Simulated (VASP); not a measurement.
PtSe2: single point with PBE

Slab: PtSe2, a slab with vacuum.

```
Pt Se
1.0
     3.59170    0.00000    0.00000
    -1.79585    3.11051    0.00000
     0.00000    0.00000   30.06206
Pt Se
1 2
Direct
  0.00000 0.00000 0.29938
  0.33333 0.66667 0.34528
  0.66667 0.33333 0.25348
```

This cell differs from its parent crystal: strain -3.0%.

```
Program             : VASP 6.6.1
Task                : single point
Functional          : PBE
Potentials or basis : VASP PAW PBE potentials, release 64 (Pt, Se)
Cutoff              : 520 eV
k mesh              : 12 × 12 × 1
Occupations         : fermi-dirac, width 0.02 eV
Spin                : no spin polarisation
```

```yaml
Largest_force: 0.234 eV/Å
Band_gap_on_the_k_mesh: 1.17 eV, indirect (least direct gap 1.54 eV)
```

Forces on the atoms (eV/Å):
```
Pt   0.000  0.000  0.000
Se   0.000  0.000  0.234
Se   0.000  0.000 -0.234
```

Levels at points of the mesh, in eV from the valence-band top:
| k point | band 7 | band 8 | band 9 | band 10 | band 11 | band 12 | band 13 | band 14 | band 15 | band 16 |
| --- | --- | --- | --- | --- | --- | --- | --- | --- | --- | --- |
| (0.00, 0.00, 0.00) | -3.21 | -1.73 | -1.14 | -0.01 | -0.01 | 2.91 | 2.91 | 4.36 | 4.96 | 5.37 |
| (0.50, 0.00, 0.00) | -2.72 | -2.48 | -2.07 | -1.91 | -1.81 | 2.36 | 2.57 | 4.44 | 5.89 | 7.26 |

Run time: 2.3 min on 1 thread of AMD EPYC 9R45 96-Core Processor (Zen 5), on a shared host, peak memory 0.46 GiB.

Caveat: the cell differs from its parent crystal (strain -3.0%); spin-orbit coupling is left out, which moves the levels of the heavy elements.
